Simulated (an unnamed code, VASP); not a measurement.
Si: VASP beside the unnamed code

```
Si
1.0
     6.92024   -1.92389   -0.00250
     6.92017    1.92336   -0.00247
    -0.74984   -0.00001    6.29415
Si
8
Direct
  0.05557 0.05560 0.87415
  0.94436 0.94446 0.12585
  0.55900 0.55905 0.65341
  0.44092 0.44103 0.34660
  0.21297 0.21266 0.05744
  0.78733 0.78704 0.94256
  0.72702 0.72717 0.58550
  0.27283 0.27298 0.41450
```

Change from the starting cell: cell sheared at random, sigma 0.06, atoms nudged by 0.01 Å; relaxed back.

Alike in both runs: functional r2SCAN; k mesh 8 × 8 × 4; occupations gaussian, width 0.05 eV; no spin polarisation.

The unnamed code relaxed the structure, and its values are those at the end. VASP's run is a single point on that final structure, the one shown.

|  | VASP | unnamed code |
| --- | --- | --- |
| version | VASP 6.6.1 | unnamed code |
| potentials or method | VASP PAW PBE potentials, release 64 (Si) | scalar-relativistic, plane waves, PAW |
| plane-wave cutoff (eV) | 520 | 500 |
| valence electrons in the cell | 32 | 32 |

```csv
,VASP,unnamed code,unnamed code less VASP
gap on the k mesh at the Fermi level (eV),0.44,0.42,-0.013
least direct gap on the mesh (eV),0.74,0.73,-0.015
pressure (GPa),-0.2,0.0,+0.22
rms of the force components (eV/Å),0.006,0.004,-0.0018
```

VASP's potentials were made for PBE, not for r2SCAN.

Cost of the runs:

- unnamed code: 7.0 min of wall time on 2 threads of an Arm Neoverse V1, started by `dft run input.yaml --threads 2 --pin off --max-ram 5120MiB --backend cpu --events-out ev --progress --plain --runs-dir out`.

Each run was timed once on a shared host, so it is rough. The unnamed code's time covers its whole relaxation, of 7 steps. The unnamed code was a development build. These times show the scale of the cost.
